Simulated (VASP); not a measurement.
# SiGe4 in VASP: single point with PBE

Aim: the single point of SiGe4 with PBE.

Program: VASP 6.6.1. These are calculated values, not measurements. Logs are shortened: lines on timing, memory, paths and dates and some standing lists are left out, and cuts for length are marked.

### Step 1. The cell of the first run

The cell holds a slab with vacuum, 5 atoms: a = 4.074 Å, b = 4.074 Å, c = 19.856 Å, α = 90.00°, β = 90.00°, γ = 90.00°.

### Step 2. Single point, PBE

The input, INCAR:

```
ALGO     = Normal         # electronic algorithm
DIPOL    = 0.5 0.5 0.337
EDIFF    = 1E-6           # SCF threshold, eV
ENCUT    = 520            # plane-wave cutoff, eV
GGA      = PE             # functional
IDIPOL   = 3            
ISIF     = 2              # what is computed and relaxed
ISMEAR   = 0              # smearing method
LASPH    = True           # aspherical terms in the spheres
LCHARG   = True           # write CHGCAR
LDIPOL   = True         
LELF     = True           # ELF
LREAL    = False          # projectors in reciprocal space
LVACPOTAV= True         
LVHAR    = True         
LWAVE    = False          # write WAVECAR
NBANDS   = 38             # bands
NELM     = 100            # most SCF steps
PREC     = Accurate       # precision mode
SIGMA    = 0.1            # smearing width, eV
```

The input, KPOINTS:

```
k-points
0
Gamma
  7 7 1
```

The input, POSCAR:

```
SiGe4
1.0
    4.0740542171      0.0000000000      0.0000000000
    0.0000000000      4.0740542171      0.0000000000
    0.0000000000      0.0000000000     19.8557569412
Ge Si
4 1
Direct
    0.0000000000      0.5000000000      0.2014529092
    0.0000000000      0.0000000000      0.2739958843
    0.5000000000      0.0000000000      0.3493666172
    0.5000000000      0.5000000000      0.4208228861
    1.0000000000      1.0000000000      0.4372978840
```

Potentials or basis: VASP PAW PBE potentials, release 64 (Ge_d, Si).

Launch:

```sh
> cat potpaw_PBE.64/Ge_d/POTCAR potpaw_PBE.64/Si/POTCAR > POTCAR
> mpirun -np 1 vasp_std > vasp.out
```

OUTCAR:

```text
EDIFF = 1E-6
   ENCUT = 520
   GGA = PE
   ISIF = 2
   ISMEAR = 0
   LASPH = True
   LREAL = False
   NELM = 100
   PREC = Accurate

 ion  position               nearest neighbor table
   1  0.000  0.500  0.201-   2 2.49   2 2.49
   2  0.000  0.000  0.274-   1 2.49   1 2.49   3 2.53   3 2.53
   3  0.500  0.000  0.349-   4 2.48   4 2.48   2 2.53   2 2.53   5 2.68   5 2.68
   4  0.500  0.500  0.421-   3 2.48   3 2.48   5 2.90   5 2.90   5 2.90   5 2.90
   5  0.000  0.000  0.437-   3 2.68   3 2.68   4 2.90   4 2.90   4 2.90   4 2.90

  LATTYP: Found a simple tetragonal cell.
 ALAT       =     4.0740542171
 C/A-ratio  =     4.8737095490

  Lattice vectors:

 A1 = (   4.0740542171,   0.0000000000,   0.0000000000)
 A2 = (   0.0000000000,   4.0740542171,   0.0000000000)
 A3 = (   0.0000000000,   0.0000000000,  19.8557569412)

Analysis of symmetry for initial positions (statically):
=====================================================================
 Subroutine PRICEL returns:
 Original cell was already a primitive cell.

 Routine SETGRP: Setting up the symmetry group for a
 simple tetragonal supercell.

 Subroutine GETGRP returns: Found  4 space group operations
 (whereof  4 operations were pure point group operations)
 out of a pool of 16 trial point group operations.

The static configuration has the point symmetry C_2v.

Analysis of symmetry for dynamics (positions and initial velocities):
=====================================================================
 Subroutine PRICEL returns:
 Original cell was already a primitive cell.

 Routine SETGRP: Setting up the symmetry group for a
 simple tetragonal supercell.

 Subroutine GETGRP returns: Found  4 space group operations
 (whereof  4 operations were pure point group operations)
 out of a pool of 16 trial point group operations.

The dynamic configuration has the point symmetry C_2v.

 Subroutine INISYM returns: Found  4 space group operations
 (whereof  4 operations are pure point group operations),
 and found     1 'primitive' translations

----------------------------------------------------------------------------------------

                                     Primitive cell

  volume of cell :     329.5642

  direct lattice vectors                    reciprocal lattice vectors
     4.074054217  0.000000000  0.000000000     0.245455742  0.000000000  0.000000000
[... 86 lines left out ...]
   NSW    =      0    number of steps for IOM
   IBRION =     -1    ionic relax: 0-MD 1-quasi-New 2-CG
   NFREE  =      0    steps in history (QN), initial steepest desc. (CG)
   ISIF   =      2    stress and relaxation
   ISYM   =      2    0-nonsym 1-usesym 2-fastsym
   POTIM  = 0.5000    time-step for ionic-motion
   TEBEG  =    0.0;   TEEND  =   0.0 temperature during run
   PSTRESS=    0.0 pullay stress
   NELECT =      60.0000    total number of electrons
   NUPDOWN=      -1.0000    fix difference up-down
   EMIN   =  10.00;   EMAX   =-10.00  energy-range for DOS
   EFERMI =   0.00;   METHOD = LEGACY
   ISMEAR =     0;   SIGMA  =   0.10  broadening in eV -4-tet -1-fermi 0-gaus
   EFERMI_NEDOS =   21; number of points for ismear=-14 and -15
   IALGO  =     38    algorithm
   IMIX   =      4    mixing-type and parameters
     AMIX     =   0.40;   BMIX     =  1.00
     AMIX_MAG =   1.60;   BMIX_MAG =  1.00
  volume/ion in A,a.u.               =      65.91       444.80
  Fermi-wavevector in a.u.,A,eV,Ry     =   0.927852  1.753385 11.713375  0.860909
  Thomas-Fermi vector in A             =   2.053966
   LORBIT       =      0    0 simple, 1 ext, 2 COOP (PROOUT), +10 PAW based schemes
   GGA     = PE    functional components
   LHFCALC =     F    Hartree Fock is set to
   AEXX    =    0.0000 exact exchange contribution
   IVDW    =     0    specifies the selected vdW correction
   LEPSILON=     F    determine dielectric tensor
   LRPA    =     F    only Hartree local field effects (RPA)
 non-spin polarized calculation
 Gauss-broadening in eV      SIGMA  =   0.10
  energy-cutoff  :      520.00
  volume of cell :      329.56
 maximum number of plane-waves:      8917
   NGX = 15   NGY = 15   NGZ = 73

 dipolmoment           0.000000      0.000000      0.000211 electrons x Angstroem

 number of electron      59.9999945 magnetization

 dipolmoment           0.000000      0.000000     -0.010890 electrons x Angstroem

 Free energy of the ion-electron system (eV)
  ---------------------------------------------------
  ext. energy  EPLUGINS =         0.00000000
  ---------------------------------------------------
  free energy    TOTEN  =       -19.92863741 eV

  energy without entropy =      -19.90605891  energy(sigma->0) =      -19.91734816

 E-fermi :  -1.3397     XC(G=0):  -4.1367

 val. band max:       -1.3437760678   @ k =   0.2857   0.1429   0.0000
 cond. band min:      -1.2762550952   @ k =   0.0000   0.2857   0.0000
 fundamental gap:      0.0675209726
 Fermi energy:        -1.3396996867

 k-point     1 :       0.0000    0.0000    0.0000
  band No.  band energies     occupation
      1     -26.1265      2.00000
      2     -26.1100      2.00000
      3     -26.0839      2.00000
      4     -26.0769      2.00000
      5     -26.0425      2.00000
      6     -25.8754      2.00000
[... 645 lines left out ...]
     37       3.7701      0.00000
     38       4.8180      0.00000

------------------------ aborting loop because EDIFF is reached ----------------------------------------

  FORCE on cell =-STRESS in cart. coord.  units (eV):
  Direction    XX          YY          ZZ          XY          YZ          ZX
  --------------------------------------------------------------------------------------
  -------------------------------------------------------------------------------------
  Total       -1.9249539     -0.3696031      2.3870102      0.0000000      0.0000000      0.0000000
  in kB       -9.3581685     -1.7968265     11.6044562      0.0000000      0.0000000      0.0000000
  external PRESSURE =       0.1498204 kB  Pullay stress =       0.0000000 kB

 VOLUME and BASIS-vectors are now :
 -----------------------------------------------------------------------------
  energy-cutoff  :      520.00
  volume of cell :      329.56
      direct lattice vectors                 reciprocal lattice vectors
     4.074054217  0.000000000  0.000000000     0.245455742  0.000000000  0.000000000
     0.000000000  4.074054217  0.000000000     0.000000000  0.245455742  0.000000000
     0.000000000  0.000000000 19.855756941     0.000000000  0.000000000  0.050363227

 POSITION                                       TOTAL-FORCE (eV/Angst)
 -----------------------------------------------------------------------------------
      0.00000      2.03703      4.00000         0.000000      0.000000      0.100501
      0.00000      0.00000      5.44040         0.000000      0.000000     -0.542665
      2.03703      0.00000      6.93694         0.000000      0.000000     -0.894031
      2.03703      2.03703      8.35576         0.000000      0.000000      1.328569
      0.00000      0.00000      8.68288         0.000000      0.000000      0.007627
 -----------------------------------------------------------------------------------
    total drift:                                0.000000     -0.000000      0.003656

  FREE ENERGIE OF THE ION-ELECTRON SYSTEM (eV)
  ---------------------------------------------------
  free  energy   TOTEN  =       -19.9286374132 eV

  energy  without entropy=      -19.9060589065  energy(sigma->0) =      -19.91734816

 vacuum level on the upper side and lower side of the slab         3.177         3.295
```

It took 3.7 min on 1 thread of Intel Xeon Platinum 8488C (Sapphire Rapids), shared host; peak memory 0.45 GiB.

Results:

* Free energy: -19.9286 eV
* Largest force: 1.329 eV/Å
* Band gap on the k mesh: zero (bands 30 and 31 overlap by 0.77 eV)

Forces on the atoms (eV/Å):
```
Ge   0.000  0.000  0.101
Ge   0.000  0.000 -0.543
Ge   0.000  0.000 -0.894
Ge   0.000  0.000  1.329
Si   0.000  0.000  0.008
```

Levels at points of the mesh, in eV from the Fermi level:
```
           k point  band 26  band 27  band 28  band 29  band 30  band 31  band 32  band 33  band 34  band 35
(0.00, 0.00, 0.00)    -3.19    -3.07    -1.17    -0.56    -0.52     0.57     1.18     2.18     2.22     2.29
```

The gap in the log of VASP goes by the Fermi energy; the results here count the filled bands.